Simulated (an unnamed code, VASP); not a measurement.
## One calculation of AlP, two programs

File INCAR:

```
SYSTEM = AlP
  ALGO = Normal
  DIPOL = 0.5 0.5 0.333
  EDIFF = 1E-6
  ENCUT = 400
  GGA = PE
  GGA_COMPAT = .FALSE.
  IDIPOL = 3
  ISIF = 2
  ISMEAR = 0
  LASPH = .TRUE.
  LCHARG = .FALSE.
  LDIPOL = .TRUE.
  LREAL = .FALSE.
  LWAVE = .FALSE.
  NBANDS = 11
  NELM = 120
  NELMDL = -8
  PREC = Accurate
  SIGMA = 0.01
```

File KPOINTS:

```
k-points
0
G
  6 6 1
  0 0 0
```

Contents of POSCAR:

```
AlP
1.0
    3.9177488631      0.0000000000      0.0000000000
   -1.9588744315      3.3928700411      0.0000000000
    0.0000000000      0.0000000000     24.6000000000
Al P
1 1
Direct
    0.3333333333      0.6666666667      0.3332895080
    0.6666666667      0.3333333333      0.3333771587
```

Input for the unnamed code:

```yaml
crystal:
  lattice:
    - [3.9177488631, 0.0, 0.0]
    - [-1.9588744315, 3.3928700411, 0.0]
    - [0.0, 0.0, 24.6]
  atoms:
    - { symbol: Al, position: [0.3333333333, 0.6666666667, 0.333289508] }
    - { symbol: P, position: [0.6666666667, 0.3333333333, 0.3333771587] }
  periodic: [true, true, false]
kpoints:
  mp_grid: { grid: [6, 6, 1] }
hamiltonian:
  xc: pbe
scf:
  occupations: { method: fixed }
output:
  optics:
    e_range: [0, 15]
    de: 0.05
    sigma: 0.1
    bands: { spectra_wanted_up_to: 15 }
```

Alike in both runs: task single point; functional PBE; k mesh 6 × 6 × 1; no spin polarisation.

```csv
,VASP,unnamed code
version,VASP 6.6.1,unnamed code
potentials or method,"VASP PAW PBE potentials, release 64 (Al, P)","plane waves, PAW"
plane-wave cutoff (eV),400,420
occupations,"gaussian, width 0.01 eV",fixed
valence electrons in the cell,8,8
```

|  | VASP | unnamed code | unnamed code less VASP |
| --- | --- | --- | --- |
| gap on the k mesh at the Fermi level (eV) | 2.37 | 2.37 | -0.006 |

How long it took:

|  | unnamed code | VASP |
| --- | --- | --- |
| wall time | 11 s | not given |
| run on | 2 threads | 1 core |
| processor | AMD EPYC 7R13 (Zen 3) | Intel Xeon Platinum 8259CL (Skylake/Cascade Lake) |
| launch command | `dft run input.yaml --threads 2 --pin off --max-ram 20275MiB --backend cpu --events-out ev --progress --plain --runs-dir out` | `mpirun -np 1 vasp_std > vasp.out` |

Each run was timed once on a host shared with other jobs, which can slow it. A time includes anything else that the run computed. The unnamed code was a development build. These times show the scale of the cost.
